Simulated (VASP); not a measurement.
# LaInAu in VASP: notebook

Runs on LaInAu. Level: PBE+D3(BJ). Tasks: single point.

Everything below comes from runs of VASP 6.6.1. Logs are shortened: lines on timing, memory, paths and dates and some standing lists are left out, and cuts for length are marked.

## Step 1: The cell of the first run

The cell holds a disordered packing, 9 atoms: a = 6.925 Å, b = 4.832 Å, c = 7.069 Å, α = 84.14°, β = 93.73°, γ = 92.76°.

## Step 2: Single point, PBE+D3(BJ)

INCAR

```
PREC     = Accurate       # precision mode
ENCUT    = 400            # plane-wave cutoff, eV
EDIFF    = 1E-6           # SCF threshold, eV
ISMEAR   = -1             # smearing method
SIGMA    = 0.05           # smearing width, eV
LREAL    = False          # projectors in reciprocal space
LASPH    = True           # aspherical terms in the spheres
NELM     = 200            # most SCF steps
ALGO     = Normal         # electronic algorithm
ISIF     = 2              # what is computed and relaxed
LWAVE    = False          # write WAVECAR
LCHARG   = False          # write CHGCAR
GGA      = PE             # functional
IVDW     = 12             # dispersion correction
NBANDS   = 62             # bands
GGA_COMPAT= False        
LMAXMIX  = 6              # l up to which the mixer works
```

KPOINTS

```
regular mesh
0
Gamma
  2 3 2
```

POSCAR

```
LaInAu
1.0
    6.9111980000     -0.3816560000     -0.1993540000
    0.0213920000      4.8153500000     -0.4041180000
   -0.1884170000      1.3078870000      6.9439250000
Au In La
3 3 3
Direct
    0.8577295513      0.2209642507      0.3771720530
    0.0127243267      0.2519953505      0.7268559932
    0.0857931422      0.7364393270      0.4183980377
    0.2483509130      0.2527740092      0.3668813063
    0.4639459121      0.8025386109      0.3465662103
    0.7293315880      0.9288266436      0.0860138517
    0.7653559925      0.7416150257      0.6819471350
    0.4411439854      0.2070118366      0.7881604464
    0.1693962354      0.6612632760      0.0101247075
```

Potentials or basis: VASP PAW PBE potentials, release 64 (Au, In_d, La).

Started as:

```sh
cat potpaw_PBE.64/Au/POTCAR potpaw_PBE.64/In_d/POTCAR potpaw_PBE.64/La/POTCAR > POTCAR
mpirun -np 1 vasp_std > vasp.out
```

OUTCAR:

```text
PREC = Accurate
   ENCUT = 400
   EDIFF = 1E-6
   ISMEAR = -1
   LREAL = False
   LASPH = True
   NELM = 200
   ISIF = 2
   GGA = PE
   IVDW = 12
 IVDW          = 12

 ion  position               nearest neighbor table
   1  0.858  0.221  0.377-   2 2.65   6 2.69   4 2.71   3 2.87   3 2.91   7 3.07   5 3.32   7 3.58

   2  0.013  0.252  0.727-   1 2.65   7 2.97   7 2.97   8 2.99   9 3.07   3 3.08   4 3.11   9 3.49
                             6 3.50   3 3.55
   3  0.086  0.736  0.418-   4 2.69   5 2.70   4 2.71   1 2.87   1 2.91   7 2.99   9 3.04   2 3.08
                             6 3.39   2 3.55
   4  0.248  0.253  0.367-   3 2.69   1 2.71   3 2.71   5 2.72   5 2.98   9 3.08   2 3.11   8 3.17

   5  0.464  0.803  0.347-   6 2.69   3 2.70   4 2.72   4 2.98   7 3.06   9 3.14   1 3.32
   6  0.729  0.929  0.086-   5 2.69   1 2.69   8 3.06   7 3.11   3 3.39   9 3.46   2 3.50
   7  0.765  0.742  0.682-   2 2.97   2 2.97   3 2.99   5 3.06   1 3.07   6 3.11   8 3.40   8 3.42
                             9 3.53   1 3.58
   8  0.441  0.207  0.788-   2 2.99   6 3.06   4 3.17   7 3.40   7 3.42   9 3.47   9 3.51
   9  0.169  0.661  0.010-   3 3.04   2 3.07   4 3.08   5 3.14   6 3.46   8 3.47   2 3.49   8 3.51
                             7 3.53

  LATTYP: Found a triclinic cell.
 ALAT       =     4.8323249682
 B/A-ratio  =     2.3541944651
 C/A-ratio  =     1.4329744604
 COS(alpha) =     0.0004208311
 COS(beta)  =     0.0480964887
 COS(gamma) =     0.7861036814

  Lattice vectors:

 A1 = (   0.0213920000,   4.8153500000,  -0.4041180000)
 A2 = (   0.2312010000,   8.3228130000,  -7.7521610000)
 A3 = (  -6.9111980000,   0.3816560000,   0.1993540000)

Analysis of symmetry for initial positions (statically):
=====================================================================
 Subroutine PRICEL returns:
 Original cell was already a primitive cell.

 Routine SETGRP: Setting up the symmetry group for a
 triclinic supercell.

 Subroutine GETGRP returns: Found  1 space group operations
 (whereof  1 operations were pure point group operations)
 out of a pool of  2 trial point group operations.

The static configuration has the point symmetry C_1 .

Analysis of symmetry for dynamics (positions and initial velocities):
=====================================================================
 Subroutine PRICEL returns:
 Original cell was already a primitive cell.

 Routine SETGRP: Setting up the symmetry group for a
[... 108 lines left out ...]
   NFREE  =      0    steps in history (QN), initial steepest desc. (CG)
   ISIF   =      2    stress and relaxation
   ISYM   =      2    0-nonsym 1-usesym 2-fastsym
   POTIM  = 0.5000    time-step for ionic-motion
   TEBEG  =    0.0;   TEEND  =   0.0 temperature during run
   PSTRESS=    0.0 pullay stress
   NELECT =     105.0000    total number of electrons
   NUPDOWN=      -1.0000    fix difference up-down
   EMIN   =  10.00;   EMAX   =-10.00  energy-range for DOS
   EFERMI =   0.00;   METHOD = LEGACY
   ISMEAR =    -1;   SIGMA  =   0.05  broadening in eV -4-tet -1-fermi 0-gaus
   EFERMI_NEDOS =   21; number of points for ismear=-14 and -15
   IALGO  =     38    algorithm
   IMIX   =      4    mixing-type and parameters
     AMIX     =   0.40;   BMIX     =  1.00
     AMIX_MAG =   1.60;   BMIX_MAG =  1.00
  volume/ion in A,a.u.               =      26.07       175.90
  Fermi-wavevector in a.u.,A,eV,Ry     =   1.252286  2.366477 21.336924  1.568220
  Thomas-Fermi vector in A             =   2.386193
   LORBIT       =      0    0 simple, 1 ext, 2 COOP (PROOUT), +10 PAW based schemes
   GGA     = PE    functional components
   LHFCALC =     F    Hartree Fock is set to
   AEXX    =    0.0000 exact exchange contribution
   IVDW    =    12    specifies the selected vdW correction
   LEPSILON=     F    determine dielectric tensor
   LRPA    =     F    only Hartree local field effects (RPA)
 non-spin polarized calculation
  energy-cutoff  :      400.00
  volume of cell :      234.59
 maximum number of plane-waves:      4276
 NGX is ok and might be reduce to    48

 number of electron     104.9999995 magnetization

 Free energy of the ion-electron system (eV)
  ---------------------------------------------------
  ext. energy  EPLUGINS =         0.00000000
  ---------------------------------------------------
  free energy    TOTEN  =       -32.05758934 eV

  energy without entropy =      -31.99002665  energy(sigma->0) =      -32.02380800

 E-fermi :   8.4407     XC(G=0): -10.4681

 val. band max:        8.4370582538   @ k =   0.5000   0.0000   0.5000
 cond. band min:       8.4870009496   @ k =   0.5000   0.0000   0.5000
 fundamental gap:      0.0499426957
 Fermi energy:         8.4407039099

 k-point     1 :       0.0000    0.0000    0.0000
  band No.  band energies     occupation
      1     -24.6769      2.00000
      2     -24.4875      2.00000
      3     -24.1301      2.00000
      4      -8.8512      2.00000
      5      -8.7750      2.00000
      6      -8.6435      2.00000
[... 509 lines left out ...]
     61       9.9589      0.00000
     62      10.0177      0.00000

------------------------ aborting loop because EDIFF is reached ----------------------------------------

 Edisp (eV)   -4.07424

 E8    (eV) :    -2.0785

  FORCE on cell =-STRESS in cart. coord.  units (eV):
  Direction    XX          YY          ZZ          XY          YZ          ZX
  --------------------------------------------------------------------------------------
  -------------------------------------------------------------------------------------
  Total      11.44749     8.76250     9.12542    -0.57862    -0.52078     1.47246
  in kB      78.18390    59.84598    62.32469    -3.95187    -3.55679    10.05661
  external pressure =       66.78 kB  Pullay stress =        0.00 kB

 VOLUME and BASIS-vectors are now :
 -----------------------------------------------------------------------------
  energy-cutoff  :      400.00
  volume of cell :      234.59
      direct lattice vectors                 reciprocal lattice vectors
     6.911198000 -0.381656000 -0.199354000     0.144790673 -0.000308635  0.003986893
     0.021392000  4.815350000 -0.404118000     0.010185820  0.204415995 -0.038225332
    -0.188417000  1.307887000  6.943925000     0.004749601  0.011887608  0.141900619

 POSITION                                       TOTAL-FORCE (eV/Angst)
 -----------------------------------------------------------------------------------
      5.86160      1.22996      2.35877        -1.428432      0.624276     -0.810993
     -0.04362      2.15923      4.94286         0.569891     -0.042464      1.140951
      0.52985      4.06069      2.59061        -0.907862     -0.266682      0.685438
      1.65268      1.60225      2.39594         0.596277      0.043300     -0.482860
      3.15829      4.14071      1.98972         0.669515     -0.226081      0.805965
      5.04422      4.30677      0.07652         1.214062     -0.565808      0.127189
      5.17690      4.17094      4.28311        -0.077771     -0.379216      0.133146
      2.90476      1.85929      5.30133         0.064552      0.293489     -0.791597
      1.18297      3.13280     -0.23069        -0.700232      0.519185     -0.807238
 -----------------------------------------------------------------------------------
    total drift:                                0.001545     -0.000523      0.000585

  FREE ENERGIE OF THE ION-ELECTRON SYSTEM (eV)
  ---------------------------------------------------
  free  energy   TOTEN  =       -36.1318285734 eV

  energy  without entropy=      -36.0642658786  energy(sigma->0) =      -36.09804723
```

OSZICAR:

```text
N       E                     dE             d eps       ncg     rms          rms(c)
DAV:   1     0.113172837192E+04    0.11317E+04   -0.36020E+04   992   0.209E+03
DAV:   2     0.285565450792E+03   -0.84616E+03   -0.81292E+03  1072   0.468E+02
DAV:   3     0.295171338092E+02   -0.25605E+03   -0.24961E+03  1384   0.260E+02
DAV:   4    -0.225451691433E+02   -0.52062E+02   -0.50096E+02  1734   0.102E+02
DAV:   5    -0.346814105593E+02   -0.12136E+02   -0.11704E+02  1904   0.395E+01    0.180E+01
DAV:   6    -0.336424262534E+02    0.10390E+01   -0.16720E+02  1904   0.645E+01    0.193E+01
DAV:   7    -0.326444424620E+02    0.99798E+00   -0.24483E+01  1712   0.353E+01    0.888E+00
DAV:   8    -0.320173461619E+02    0.62710E+00   -0.90373E+00  1640   0.147E+01    0.291E+00
DAV:   9    -0.320706790091E+02   -0.53333E-01   -0.14516E+00  1640   0.884E+00    0.177E+00
DAV:  10    -0.320705123880E+02    0.16662E-03   -0.15736E-01  1928   0.309E+00    0.160E+00
DAV:  11    -0.320601866332E+02    0.10326E-01   -0.45984E-02  1928   0.137E+00    0.117E+00
DAV:  12    -0.320575325569E+02    0.26541E-02   -0.35263E-02  1816   0.108E+00    0.274E-01
DAV:  13    -0.320576347804E+02   -0.10222E-03   -0.45679E-03  1816   0.449E-01    0.215E-01
DAV:  14    -0.320576065787E+02    0.28202E-04   -0.56281E-04  1976   0.163E-01    0.119E-01
DAV:  15    -0.320575849316E+02    0.21647E-04   -0.15778E-04  1864   0.799E-02    0.388E-02
DAV:  16    -0.320575884955E+02   -0.35639E-05   -0.31954E-05  1720   0.413E-02    0.145E-02
DAV:  17    -0.320575893435E+02   -0.84796E-06   -0.49630E-06  1056   0.196E-02
   1 F= -.36131829E+02 E0= -.36098047E+02  d E =-.675627E-01
```

stdout:

```text
POSCAR found type information on POSCAR AuInLa
 POSCAR found :  3 types and       9 ions
 scaLAPACK will be used
 LDA part: xc-table for (Slater+PW92), standard interpolation
 POSCAR, INCAR and KPOINTS ok, starting setup
 FFT: planning ... GRIDC
 FFT: planning ... GRID_SOFT
 FFT: planning ... GRID
 WAVECAR not read
 entering main loop
```

Wall time 3.7 min (1 thread of Intel Xeon 8481C, shared host); peak memory 0.31 GiB.

Results:

| Property | Result |
| --- | --- |
| Free energy | -36.1318 eV |
| Pressure | 6.7 GPa |
| Largest force | 1.757 eV/Å |
| Band gap on the k mesh | zero (an odd number of electrons rules out a gap without spin polarisation) |
| Dispersion energy per atom | -0.453 eV |

Forces in eV/Å, atoms in the order of the input:
```
Au  -1.428  0.624 -0.811
Au   0.570 -0.042  1.141
Au  -0.908 -0.267  0.685
In   0.596  0.043 -0.483
In   0.670 -0.226  0.806
In   1.214 -0.566  0.127
La  -0.078 -0.379  0.133
La   0.065  0.293 -0.792
La  -0.700  0.519 -0.807
```

Stress tensor (GPa, compression positive):
```
 7.82 -0.40  1.01
-0.40  5.98 -0.36
 1.01 -0.36  6.23
```

Levels at points of the mesh, in eV from the Fermi level:
```
           k point  band 51  band 52  band 53  band 54  band 55  band 56
(0.00, 0.00, 0.00)    -0.55    -0.49    -0.21     0.35     0.49     0.80
(0.50, 0.00, 0.00)    -0.72    -0.31    -0.01     0.14     0.22     0.55
(0.00, 0.00, 0.50)    -0.51    -0.30     0.08     0.28     0.43     0.59
(0.50, 0.00, 0.50)    -0.67    -0.30     0.00     0.05     0.29     0.49
```

Caveat: the k points lie up to 0.46 Å⁻¹ apart, too coarse for converged energies and pressures of a metal; three body term missing; spin-orbit coupling is left out, which moves the levels of the heavy elements.

## Step 3: Single point, PBE+D3(BJ)

INCAR

```
SYSTEM = LaInAu
PREC = Accurate ; ENCUT = 400
EDIFF = 1E-6 ; ISMEAR = -1
SIGMA = 0.05 ; LREAL = .FALSE.
LASPH = .TRUE. ; NELM = 200
ALGO = Normal ; ISIF = 2
LWAVE = .FALSE. ; LCHARG = .FALSE.
GGA = PE ; IVDW = 12
NBANDS = 62 ; GGA_COMPAT = .FALSE.
LMAXMIX = 6
```

KPOINTS

```
Automatic mesh
0
G
  2 3 2
  0 0 0
```

POSCAR

```
LaInAu
1.0
    6.9111980000     -0.3816560000     -0.1993540000
    0.0213920000      4.8153500000     -0.4041180000
   -0.1884170000      1.3078870000      6.9439250000
Au In La
3 3 3
Direct
    0.8572958089      0.2200699565      0.3762230409
    0.0103435585      0.2515533983      0.7277242030
    0.0861440647      0.7363832713      0.4221880131
    0.2498287387      0.2517250307      0.3613993490
    0.4693578452      0.8051381496      0.3485647069
    0.7253523245      0.9307463321      0.0826414792
    0.7666764545      0.7398448486      0.6798406720
    0.4416188141      0.2064648463      0.7878310376
    0.1686887264      0.6626865088      0.0129679279
```

Potentials or basis: VASP PAW PBE potentials, release 64 (Au, In_d, La).

Started as:

```sh
cat potpaw_PBE.64/Au/POTCAR potpaw_PBE.64/In_d/POTCAR potpaw_PBE.64/La/POTCAR > POTCAR
mpirun -np 1 vasp_std > vasp.out
```

It took 2.8 min on 1 thread of Intel Xeon 8481C, shared host; peak memory 0.31 GiB.

It converged, with:

| Property | Result |
| --- | --- |
| Free energy | -36.1473 eV |
| Pressure | 6.6 GPa |
| Largest force | 1.645 eV/Å |
| Band gap on the k mesh | zero (an odd number of electrons rules out a gap without spin polarisation) |
| Dispersion energy per atom | -0.453 eV |

Forces in eV/Å, atoms in the order of the input:
```
Au  -1.291  0.615 -0.812
Au   0.674 -0.066  1.114
Au  -0.610 -0.375  0.655
In   0.483  0.124 -0.377
In   0.289 -0.329  0.809
In   1.387 -0.587  0.154
La  -0.076 -0.325  0.297
La  -0.148  0.341 -0.972
La  -0.707  0.602 -0.868
```

Stress tensor (GPa, compression positive):
```
 7.56 -0.67  1.07
-0.67  5.70 -0.76
 1.07 -0.76  6.49
```

Levels at points of the mesh, in eV from the Fermi level:
| k point | band 48 | band 49 | band 50 | band 51 | band 52 | band 53 | band 54 | band 55 | band 56 | band 57 |
| --- | --- | --- | --- | --- | --- | --- | --- | --- | --- | --- |
| (0.00, 0.00, 0.00) | -1.95 | -1.12 | -0.69 | -0.55 | -0.47 | -0.22 | 0.35 | 0.50 | 0.80 | 0.96 |
| (0.50, 0.00, 0.00) | -1.82 | -1.12 | -0.77 | -0.72 | -0.33 | -0.02 | 0.16 | 0.23 | 0.56 | 0.99 |
| (0.00, 0.00, 0.50) | -1.71 | -1.29 | -0.88 | -0.50 | -0.33 | 0.08 | 0.29 | 0.42 | 0.60 | 0.90 |
| (0.50, 0.00, 0.50) | -1.35 | -1.10 | -0.99 | -0.68 | -0.28 | 0.00 | 0.05 | 0.30 | 0.49 | 0.89 |

Caveat: the k points lie up to 0.46 Å⁻¹ apart, too coarse for converged energies and pressures of a metal; three body term missing; spin-orbit coupling is left out, which moves the levels of the heavy elements.

## Step 4: Single point, PBE+D3(BJ)

INCAR

```
SYSTEM = LaInAu
PREC = Accurate
ENCUT = 400
EDIFF = 1E-6
ISMEAR = -1
SIGMA = 0.05
LREAL = .False.
LASPH = .True.
NELM = 200
ALGO = Normal
ISIF = 2
LWAVE = .False.
LCHARG = .True.
GGA = PE
IVDW = 12
LELF = .True.
LVHAR = .True.
NBANDS = 62
GGA_COMPAT = .False.
LMAXMIX = 6
```

KPOINTS

```
Automatic mesh
0
Gamma
  2 3 2
  0 0 0
```

POSCAR

```
LaInAu
1.0
    6.9111980000     -0.3816560000     -0.1993540000
    0.0213920000      4.8153500000     -0.4041180000
   -0.1884170000      1.3078870000      6.9439250000
Au In La
3 3 3
Direct
    0.8564829754      0.2195486957      0.3750936087
    0.0083515805      0.2510368193      0.7288758762
    0.0862849636      0.7361021430      0.4258913192
    0.2514537314      0.2509092308      0.3561248492
    0.4745548664      0.8072073901      0.3508304665
    0.7223967575      0.9321164828      0.0795939950
    0.7678642528      0.7379583364      0.6780030109
    0.4419904908      0.2062775126      0.7871183845
    0.1677105163      0.6644620974      0.0152415034
```

Potentials or basis: VASP PAW PBE potentials, release 64 (Au, In_d, La).

Started as:

```sh
cat potpaw_PBE.64/Au/POTCAR potpaw_PBE.64/In_d/POTCAR potpaw_PBE.64/La/POTCAR > POTCAR
mpirun -np 1 vasp_std > vasp.out
```

OUTCAR:

```text
SYSTEM = LaInAu
   PREC = Accurate
   ENCUT = 400
   EDIFF = 1E-6
   ISMEAR = -1
   LREAL = .False.
   LASPH = .True.
   NELM = 200
   ISIF = 2
   GGA = PE
   IVDW = 12
 IVDW          = 12

 ion  position               nearest neighbor table
   1  0.856  0.220  0.375-   2 2.67   6 2.71   4 2.74   3 2.87   3 2.94   7 3.06   5 3.24   7 3.56

   2  0.008  0.251  0.729-   1 2.67   7 2.93   7 2.96   8 3.02   3 3.06   9 3.10   4 3.22   6 3.47
                             9 3.49   3 3.53
[... 736 lines left out ...]
  Total      10.70188     7.91215     9.79805    -1.40694    -1.63456     1.72621
  in kB      73.09154    54.03831    66.91860    -9.60911   -11.16372    11.78965
  external pressure =       64.68 kB  Pullay stress =        0.00 kB

 VOLUME and BASIS-vectors are now :
 -----------------------------------------------------------------------------
  energy-cutoff  :      400.00
  volume of cell :      234.59
      direct lattice vectors                 reciprocal lattice vectors
     6.911198000 -0.381656000 -0.199354000     0.144790673 -0.000308635  0.003986893
     0.021392000  4.815350000 -0.404118000     0.010185820  0.204415995 -0.038225332
    -0.188417000  1.307887000  6.943925000     0.004749601  0.011887608  0.141900619

 POSITION                                       TOTAL-FORCE (eV/Angst)
 -----------------------------------------------------------------------------------
      5.85335      1.22090      2.34515        -1.137301      0.610678     -0.778087
     -0.07424      2.15893      4.95815         0.741657     -0.102644      1.061047
      0.53183      4.06868      2.64268        -0.332402     -0.446529      0.602354
      1.67611      1.57802      2.32138         0.366148      0.156986     -0.275979
      3.23091      4.16472      2.01533        -0.053242     -0.411231      0.762849
      4.99757      4.31686      0.03200         1.502823     -0.608159      0.184304
      5.19490      4.14722      4.25670        -0.064565     -0.262283      0.468818
      2.91079      1.85407      5.29422        -0.323278      0.381919     -1.116352
      1.17042      3.15554     -0.19612        -0.699840      0.681265     -0.908953
 -----------------------------------------------------------------------------------
    total drift:                                0.000661      0.001649     -0.001086

  FREE ENERGIE OF THE ION-ELECTRON SYSTEM (eV)
  ---------------------------------------------------
  free  energy   TOTEN  =       -36.1649011623 eV

  energy  without entropy=      -36.1011868908  energy(sigma->0) =      -36.13304403
```

Wall time 2.8 min (1 thread of Intel Xeon 8481C, shared host); peak memory 0.31 GiB.

Results:

```yaml
Free_energy: -36.1649 eV
Pressure: 6.5 GPa
Largest_force: 1.632 eV/Å
Band_gap_on_the_k_mesh: zero (an odd number of electrons rules out a gap without spin polarisation)
Dispersion_energy_per_atom: -0.453 eV
```

Forces on the atoms (eV/Å):
```
Au  -1.137  0.611 -0.778
Au   0.742 -0.103  1.061
Au  -0.332 -0.447  0.602
In   0.366  0.157 -0.276
In  -0.053 -0.411  0.763
In   1.503 -0.608  0.184
La  -0.065 -0.262  0.469
La  -0.323  0.382 -1.116
La  -0.700  0.681 -0.909
```

Caveat: the k points lie up to 0.46 Å⁻¹ apart, too coarse for converged energies and pressures of a metal; three body term missing; spin-orbit coupling is left out, which moves the levels of the heavy elements.

## Step 5: Overview

| cell | gap on the mesh (eV) | pressure (GPa) | largest force (eV/Å) |
| --- | --- | --- | --- |
| as given, atomic positions A | none | 6.7 | 1.76 |
| as given, atomic positions B | none | 6.6 | 1.64 |
| as given, atomic positions C | none | 6.5 | 1.63 |

Alike in all rows: task single point; level PBE+D3(BJ); potentials or basis VASP PAW PBE potentials, release 64 (Au, In_d, La); no spin polarisation; k mesh 2 × 3 × 2; cutoff (eV) 400; smearing fermi-dirac 0.05 eV.

Caveats: all runs use coarse meshes; three body term missing; spin-orbit coupling is left out, which moves the levels of the heavy elements.

Total energies depend on the potentials used, so only differences within one code and one set of settings carry meaning.

The gap in the log of VASP goes by the Fermi energy; the results here count the filled bands.